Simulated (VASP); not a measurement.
Set up this calculation in VASP 6.6.1, as the native input.

| Quantity | Value |
| --- | --- |
| Task | single point |
| Functional | PBE |
| Potentials or basis | VASP PAW PBE potentials, release 64 (Y_sv, N) |
| Cutoff | 600 eV |
| k mesh | 6 × 6 × 6 |
| Occupations | gaussian, width 0.01 eV |
| Spin | no spin polarisation |
| Dipole correction | no |
| Further INCAR settings | ALGO = Normal; EDIFF = 1e-06; NBANDS = 15 |

The structure of YN lies in POSCAR:

```
YN
1.0
    0.0000000000      2.6337218772      2.6337218772
    2.6337218772      0.0000000000      2.6337218772
    2.6337218772      2.6337218772      0.0000000000
Y N
1 1
Direct
    0.0000000000      0.0000000000      0.0000000000
    0.2500000000      0.2500000000      0.2500000000
```

One way to write it, as run:

INCAR

```
  ALGO = Normal
  EDIFF = 1E-6
  ENCUT = 600
  GGA = PE
  GGA_COMPAT = False
  ISIF = 2
  ISMEAR = 0
  LASPH = True
  LCHARG = True
  LELF = True
  LREAL = False
  LVHAR = True
  LWAVE = False
  NBANDS = 15
  NELM = 120
  PREC = Accurate
  SIGMA = 0.01
```

KPOINTS

```
k-points
0
Gamma
  6 6 6
```

Potentials or basis: VASP PAW PBE potentials, release 64 (Y_sv, N).

Command:

```console
$ cat potpaw_PBE.64/Y_sv/POTCAR potpaw_PBE.64/N/POTCAR > POTCAR
$ mpirun -np 1 vasp_std > vasp.out
```

Results of the run:

```yaml
Pressure: 0.5 GPa
Band_gap_on_the_k_mesh: 2.07 eV, indirect (least direct gap 2.24 eV)
```

Run time: 8.5 s on 1 thread of AMD EPYC 9R45 96-Core Processor (Zen 5) (shared host), peak memory 0.15 GiB.
